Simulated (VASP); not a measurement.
Crystal: Nb.

```xyz
1
Lattice="-1.6556 1.6556 1.6556 1.6556 -1.6556 1.6556 1.6556 1.6556 -1.6556" Properties=species:S:1:pos:R:3 pbc="T T T"
Nb    0.0000    0.0000    0.0000
```

```yaml
Program: VASP 6.6.1
Task: relaxation of cell and atoms
Functional: PBEsol
Potentials_or_basis: VASP PAW PBE potentials, release 64 (Nb_sv)
Cutoff: 500 eV
k_mesh: 18 × 18 × 18
Occupations: gaussian, width 0.1 eV
Spin: no spin polarisation
```

At the start: pressure -6.3 GPa; volume 18.15 Å³/atom.

Task: Where does the relaxation end?

Result: Over 4 steps the energy falls by 13.3 meV/atom and the volume is 17.49 Å³/atom (-3.6 %); space group Im-3m (No. 229, to 0.1 Å) before and after.

The path:
```csv
step,energy change (eV),largest force (eV/Å),pressure (GPa),volume (Å³)
1,0.0000,0.0000,-6.28,18.15
2,0.0338,0.0000,13.82,16.34
3,-0.0133,0.0000,-0.15,17.51
4,-0.0133,0.0000,-0.01,17.49
```

Final structure:
```cif
data_structure
_symmetry_space_group_name_H-M 'P 1'
_symmetry_Int_Tables_number 1
_cell_length_a 2.8324
_cell_length_b 2.8324
_cell_length_c 2.8324
_cell_angle_alpha 109.471
_cell_angle_beta 109.471
_cell_angle_gamma 109.471
_cell_volume 17.49
loop_
_atom_site_label
_atom_site_type_symbol
_atom_site_fract_x
_atom_site_fract_y
_atom_site_fract_z
_atom_site_occupancy
Nb1 Nb 0.00000 0.00000 0.00000 1
```

Caveat: the PAW data sets were made with another functional, which shifts forces and pressure a little.

The PBEsol cell relaxation behind this took 1.8 min (wall time) on one MPI rank of Intel Xeon 8481C. Command: `mpirun -np 1 vasp_std > vasp.out`. The host was shared with other jobs, which can slow a run.
